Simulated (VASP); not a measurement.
# Si (Fd-3m) in VASP: a series of runs, part 2 of 2

VASP 6.6.1. The steps go on from the part before.

**3. Single point, PBE**

Contents of INCAR:

```
SYSTEM = Si
PREC = Accurate
ENCUT = 500
EDIFF = 1E-6
ISMEAR = 0
SIGMA = 0.02
LREAL = .False.
LASPH = .True.
NELM = 120
ALGO = Normal
ISIF = 2
LWAVE = .False.
LCHARG = .False.
GGA = PE
NBANDS = 16
GGA_COMPAT = .False.
```

Contents of KPOINTS:

```
Automatic mesh
0
Gamma
  8 6 8
  0 0 0
```

Contents of POSCAR:

```
Si
1.0
    3.8676348168      0.0000000000      0.0000000000
    0.0000000000      5.4696615975      0.0000000000
    0.0000000000      0.0000000000      3.8676348168
Si
4
Direct
    0.0000000000      0.0000000000      0.0000000000
    0.5000000000      0.2500000000      0.0000000000
    0.5000000000      0.5000000000      0.5000000000
    0.0000000000      0.7500000000      0.5000000000
```

Potentials or basis: VASP PAW PBE potentials, release 64 (Si).

Command:

```sh
cat potpaw_PBE.64/Si/POTCAR > POTCAR
mpirun -np 1 vasp_std > vasp.out
```

OUTCAR:

```text
SYSTEM = Si
   PREC = Accurate
   ENCUT = 500
   EDIFF = 1E-6
   ISMEAR = 0
   LREAL = .False.
   LASPH = .True.
   NELM = 120
   ISIF = 2
   GGA = PE

 ion  position               nearest neighbor table
   1  0.000  0.000  0.000-   2 2.37   4 2.37   4 2.37   2 2.37
   2  0.500  0.250  0.000-   1 2.37   3 2.37   3 2.37   1 2.37
   3  0.500  0.500  0.500-   2 2.37   4 2.37   2 2.37   4 2.37
   4  0.000  0.750  0.500-   1 2.37   3 2.37   1 2.37   3 2.37

  LATTYP: Found a simple tetragonal cell.
 ALAT       =     3.8676348168
 C/A-ratio  =     1.4142135586

  Lattice vectors:

 A1 = (  -3.8676348168,   0.0000000000,   0.0000000000)
 A2 = (   0.0000000000,   0.0000000000,   3.8676348168)
 A3 = (   0.0000000000,   5.4696615975,   0.0000000000)

Analysis of symmetry for initial positions (statically):
=====================================================================
 Subroutine PRICEL returns following result:

  LATTYP: Found a face centered cubic cell.
 ALAT       =     5.4696616049

  Lattice vectors:

 A1 = (  -1.9338174084,   2.7348307988,   1.9338174084)
 A2 = (   0.0000000000,   0.0000000000,   3.8676348168)
 A3 = (   1.9338174084,   2.7348307988,   1.9338174084)

   2 primitive cells build up your supercell.

 Routine SETGRP: Setting up the symmetry group for a
 simple tetragonal supercell.

 Subroutine GETGRP returns: Found 16 space group operations
 (whereof  8 operations were pure point group operations)
 out of a pool of 16 trial point group operations.

The static configuration has the point symmetry D_2d.
 The point group associated with its full space group is D_4h.

Analysis of symmetry for dynamics (positions and initial velocities):
=====================================================================
 Subroutine PRICEL returns following result:
[... 137 lines left out ...]
   IALGO  =     38    algorithm
   IMIX   =      4    mixing-type and parameters
     AMIX     =   0.40;   BMIX     =  1.00
     AMIX_MAG =   1.60;   BMIX_MAG =  1.00
  volume/ion in A,a.u.               =      20.45       138.03
  Fermi-wavevector in a.u.,A,eV,Ry     =   0.950235  1.795684 12.285334  0.902947
  Thomas-Fermi vector in A             =   2.078593
   LORBIT       =      0    0 simple, 1 ext, 2 COOP (PROOUT), +10 PAW based schemes
   GGA     = PE    functional components
   LHFCALC =     F    Hartree Fock is set to
   AEXX    =    0.0000 exact exchange contribution
   IVDW    =     0    specifies the selected vdW correction
   LEPSILON=     F    determine dielectric tensor
   LRPA    =     F    only Hartree local field effects (RPA)
 non-spin polarized calculation
 Gauss-broadening in eV      SIGMA  =   0.02
  energy-cutoff  :      500.00
  volume of cell :       81.82
 maximum number of plane-waves:      2112
   NGX = 15   NGY = 19   NGZ = 15

 number of electron      15.9999996 magnetization

 Free energy of the ion-electron system (eV)
  ---------------------------------------------------
  ext. energy  EPLUGINS =         0.00000000
  ---------------------------------------------------
  free energy    TOTEN  =       -21.69721492 eV

  energy without entropy =      -21.69721492  energy(sigma->0) =      -21.69721492

 E-fermi :   5.7180     XC(G=0):  -9.3254

 val. band max:        5.6111377446   @ k =   0.0000   0.0000   0.0000
 cond. band min:       6.2219934580   @ k =   0.0000   0.1667   0.0000
 fundamental gap:      0.6108557135
 Fermi energy:         5.7180008741

 k-point     1 :       0.0000    0.0000    0.0000
  band No.  band energies     occupation
      1      -6.2001      2.00000
      2      -2.1335      2.00000
      3      -2.1335      2.00000
      4       2.8184      2.00000
      5       2.8184      2.00000
      6       5.6111      2.00000
[... 433 lines left out ...]
      3       0.0896      2.00000
      4       0.0896      2.00000
      5       2.0463      2.00000
      6       2.0463      2.00000
[... 8 lines left out ...]
     15      12.1041      0.00000
     16      12.1041      0.00000

 [... further k-points ...]

------------------------ aborting loop because EDIFF is reached ----------------------------------------

  FORCE on cell =-STRESS in cart. coord.  units (eV):
  Direction    XX          YY          ZZ          XY          YZ          ZX
  --------------------------------------------------------------------------------------
  -------------------------------------------------------------------------------------
  Total       -0.0150161     -0.0411292     -0.0150161      0.0000000      0.0000000      0.0000000
  in kB       -0.2940464     -0.8053957     -0.2940464      0.0000000      0.0000000      0.0000000
  external PRESSURE =      -0.4644961 kB  Pullay stress =       0.0000000 kB

 VOLUME and BASIS-vectors are now :
 -----------------------------------------------------------------------------
  energy-cutoff  :      500.00
  volume of cell :       81.82
      direct lattice vectors                 reciprocal lattice vectors
     3.867634817  0.000000000  0.000000000     0.258555951  0.000000000  0.000000000
     0.000000000  5.469661598  0.000000000     0.000000000  0.182826667  0.000000000
     0.000000000  0.000000000  3.867634817     0.000000000  0.000000000  0.258555951

 POSITION                                       TOTAL-FORCE (eV/Angst)
 -----------------------------------------------------------------------------------
      0.00000      0.00000      0.00000        -0.000000      0.000000     -0.000000
      1.93382      1.36742      0.00000        -0.000000     -0.000000      0.000000
      1.93382      2.73483      1.93382         0.000000      0.000000      0.000000
      0.00000      4.10225      1.93382         0.000000     -0.000000     -0.000000
 -----------------------------------------------------------------------------------
    total drift:                               -0.000000      0.000000      0.000000

  FREE ENERGIE OF THE ION-ELECTRON SYSTEM (eV)
  ---------------------------------------------------
  free  energy   TOTEN  =       -21.6972149225 eV

  energy  without entropy=      -21.6972149225  energy(sigma->0) =      -21.69721492
```

OSZICAR:

```text
N       E                     dE             d eps       ncg     rms          rms(c)
DAV:   1     0.228893845902E+02    0.22889E+02   -0.56951E+03  1920   0.771E+02
DAV:   2    -0.202650972575E+02   -0.43154E+02   -0.38728E+02  2576   0.116E+02
DAV:   3    -0.220130492117E+02   -0.17480E+01   -0.17358E+01  2600   0.218E+01
DAV:   4    -0.220329071151E+02   -0.19858E-01   -0.19855E-01  2376   0.302E+00
DAV:   5    -0.220332497383E+02   -0.34262E-03   -0.34260E-03  2640   0.373E-01    0.672E+00
DAV:   6    -0.218015103737E+02    0.23174E+00   -0.94924E-02  2224   0.144E+00    0.410E+00
DAV:   7    -0.216943069061E+02    0.10720E+00   -0.20401E-01  2280   0.221E+00    0.230E-01
DAV:   8    -0.216966362640E+02   -0.23294E-02   -0.13739E-02  2296   0.582E-01    0.101E-01
DAV:   9    -0.216971228745E+02   -0.48661E-03   -0.62663E-04  2520   0.145E-01    0.784E-02
DAV:  10    -0.216972151343E+02   -0.92260E-04   -0.11687E-04  2232   0.555E-02    0.150E-02
DAV:  11    -0.216972149225E+02    0.21181E-06   -0.22641E-06  2544   0.903E-03
   1 F= -.21697215E+02 E0= -.21697215E+02  d E =-.346733E-16
```

Wall time 35 s (1 thread of Intel Xeon 8481C, shared host); peak memory 0.2 GiB.

Results:

```yaml
Free_energy: -21.6972 eV
Pressure: 0.0 GPa
Band_gap_on_the_k_mesh: 0.61 eV
```

**4. Single point, PBE**

Contents of INCAR:

```
SYSTEM = Si
ALGO = Normal ; EDIFF = 1E-6
ENCUT = 500 ; GGA = PE
GGA_COMPAT = .FALSE. ; ISIF = 2
ISMEAR = 0 ; LASPH = .TRUE.
LCHARG = .TRUE. ; LELF = .TRUE.
LREAL = .FALSE. ; LVHAR = .TRUE.
LWAVE = .FALSE. ; NBANDS = 16
NELM = 120 ; PREC = Accurate
SIGMA = 0.02
```

Contents of KPOINTS:

```
k-points
0
G
  8 6 8
  0 0 0
```

Edit POSCAR of step 3 so:

```diff
@@ -10,3 +10,3 @@
     0.5000000000      0.2500000000      0.0000000000
-    0.5000000000      0.5000000000      0.5000000000
-    0.0000000000      0.7500000000      0.5000000000
+    0.5000000000      0.5000000000      0.4999921000
+    0.0000000000      0.7500000000      0.4999921000
```

Potentials or basis: VASP PAW PBE potentials, release 64 (Si).

Command:

```sh
cat potpaw_PBE.64/Si/POTCAR > POTCAR
mpirun -np 1 vasp_std > vasp.out
```

OUTCAR:

```text
SYSTEM = Si
   EDIFF = 1E-6
   ENCUT = 500
   GGA = PE
   ISIF = 2
   ISMEAR = 0
   LASPH = .TRUE.
   LREAL = .FALSE.
   NELM = 120
   PREC = Accurate

 ion  position               nearest neighbor table
   1  0.000  0.000  0.000-   4 2.37   2 2.37   2 2.37   4 2.37
   2  0.500  0.250  0.000-   3 2.37   1 2.37   1 2.37   3 2.37
   3  0.500  0.500  0.500-   2 2.37   4 2.37   4 2.37   2 2.37
   4  0.000  0.750  0.500-   1 2.37   3 2.37   3 2.37   1 2.37

  LATTYP: Found a simple tetragonal cell.
[... 655 lines left out ...]

  FORCE on cell =-STRESS in cart. coord.  units (eV):
  Direction    XX          YY          ZZ          XY          YZ          ZX
  --------------------------------------------------------------------------------------
  -------------------------------------------------------------------------------------
  Total       -0.0150158     -0.0411287     -0.0150158      0.0000000     -0.0000000      0.0000000
  in kB       -0.2940402     -0.8053863     -0.2940402      0.0000000     -0.0000000      0.0000000
  external PRESSURE =      -0.4644889 kB  Pullay stress =       0.0000000 kB

 VOLUME and BASIS-vectors are now :
 -----------------------------------------------------------------------------
  energy-cutoff  :      500.00
  volume of cell :       81.82
      direct lattice vectors                 reciprocal lattice vectors
     3.867634817  0.000000000  0.000000000     0.258555951  0.000000000  0.000000000
     0.000000000  5.469661598  0.000000000     0.000000000  0.182826667  0.000000000
     0.000000000  0.000000000  3.867634817     0.000000000  0.000000000  0.258555951

 POSITION                                       TOTAL-FORCE (eV/Angst)
 -----------------------------------------------------------------------------------
      0.00000      0.00000      0.00000         0.000000      0.000054     -0.001685
      1.93382      1.36742      0.00000         0.000000      0.000054     -0.001685
      1.93382      2.73483      1.93379         0.000000     -0.000054      0.001685
      0.00000      4.10225      1.93379         0.000000     -0.000054      0.001685
 -----------------------------------------------------------------------------------
    total drift:                               -0.000000      0.000107      0.003297

  FREE ENERGIE OF THE ION-ELECTRON SYSTEM (eV)
  ---------------------------------------------------
  free  energy   TOTEN  =       -21.6972149838 eV

  energy  without entropy=      -21.6972149838  energy(sigma->0) =      -21.69721498
```

OSZICAR:

```text
N       E                     dE             d eps       ncg     rms          rms(c)
DAV:   1     0.228894013580E+02    0.22889E+02   -0.56951E+03  1920   0.771E+02
DAV:   2    -0.202650914133E+02   -0.43154E+02   -0.38728E+02  2576   0.116E+02
DAV:   3    -0.220130491341E+02   -0.17480E+01   -0.17358E+01  2600   0.218E+01
DAV:   4    -0.220329071036E+02   -0.19858E-01   -0.19855E-01  2376   0.302E+00
DAV:   5    -0.220332497283E+02   -0.34262E-03   -0.34260E-03  2640   0.374E-01    0.672E+00
DAV:   6    -0.218015103688E+02    0.23174E+00   -0.94924E-02  2224   0.144E+00    0.410E+00
DAV:   7    -0.216943069406E+02    0.10720E+00   -0.20401E-01  2280   0.221E+00    0.230E-01
DAV:   8    -0.216966362897E+02   -0.23293E-02   -0.13739E-02  2296   0.582E-01    0.101E-01
DAV:   9    -0.216971229018E+02   -0.48661E-03   -0.62657E-04  2520   0.145E-01    0.784E-02
DAV:  10    -0.216972151954E+02   -0.92294E-04   -0.11689E-04  2232   0.555E-02    0.150E-02
DAV:  11    -0.216972149838E+02    0.21167E-06   -0.22645E-06  2544   0.903E-03
   1 F= -.21697215E+02 E0= -.21697215E+02  d E =-.332947E-16
```

stdout:

```text
POSCAR found type information on POSCAR Si
 POSCAR found :  1 types and       4 ions
 scaLAPACK will be used
 LDA part: xc-table for (Slater+PW92), standard interpolation
 POSCAR, INCAR and KPOINTS ok, starting setup
 FFT: planning ... GRIDC
 FFT: planning ... GRID_SOFT
 FFT: planning ... GRID
 WAVECAR not read
 entering main loop
```

Run time: 31 s. Hardware: 1 thread of Intel Xeon 8481C, shared host; peak memory 0.2 GiB.

What came out:

```yaml
Free_energy: -21.6972 eV
Pressure: 0.0 GPa
Band_gap_on_the_k_mesh: 0.61 eV
```
